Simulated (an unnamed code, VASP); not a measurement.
**Two plane-wave programs on WSe2**

```
CELL_PARAMETERS angstrom
3.29000 0.00000 0.00000
-1.64500 2.84922 0.00000
0.00000 0.00000 12.97000
ATOMIC_POSITIONS crystal
W 0.33333 0.66667 0.25000
W 0.66667 0.33333 0.75000
Se 0.31698 0.71134 0.62100
Se 0.66667 0.33333 0.12100
Se 0.33333 0.66667 0.87900
Se 0.66667 0.33333 0.37900
```

Alike in both runs: task single point; functional PBEsol; k mesh 12 × 12 × 2; occupations gaussian, width 0.05 eV; no spin polarisation.

```csv
,VASP,unnamed code
version,VASP 6.6.1,unnamed code
potentials or method,"VASP PAW PBE potentials, release 64 (W_sv, Se)","scalar-relativistic, plane waves, PAW"
plane-wave cutoff (eV),520,420
valence electrons in the cell,52,92
```

The unnamed code gave:

| Property | Result |
| --- | --- |
| gap on the k mesh at the Fermi level (eV) | 0.90 |
| least direct gap on the mesh (eV) | 1.50 |
| pressure (GPa) | -0.8 |
| traceless stress, the component that is largest in VASP (GPa) | 2.29 |
| rms of the force components (eV/Å) | 0.508 |

**Question.** Which values does VASP return?

**Answer.** gap on the k mesh at the Fermi level (eV): 0.90; least direct gap on the mesh (eV): 1.50; pressure (GPa): -0.4; traceless stress, the component that is largest in VASP (GPa): 2.30; rms of the force components (eV/Å): 0.510.

VASP's potentials were made for PBE, not for PBEsol. Atom by atom the forces differ by 0.028 eV/Å (rms over components). VASP's potentials hold 52 valence electrons a cell and the unnamed code's 92, so a difference there can come from the potentials and not from the codes.

Neither program's run includes spin-orbit coupling.

Run times:

|  | VASP | unnamed code |
| --- | --- | --- |
| wall time | not given | 38 s |
| run on | 1 core | 2 threads |
| processor | Intel Xeon 6975P-C (Granite Rapids) | Arm Neoverse V2 |
| launch command | `mpirun -np 1 vasp_std > vasp.out` | `dft run input.yaml --threads 2 --pin off --max-ram 5120MiB --backend cpu --events-out ev --progress --plain --runs-dir out` |

Each run was timed once on a host shared with other jobs, which can slow it. A time includes anything else that the run computed. The unnamed code was a development build. These times show the scale of the cost.
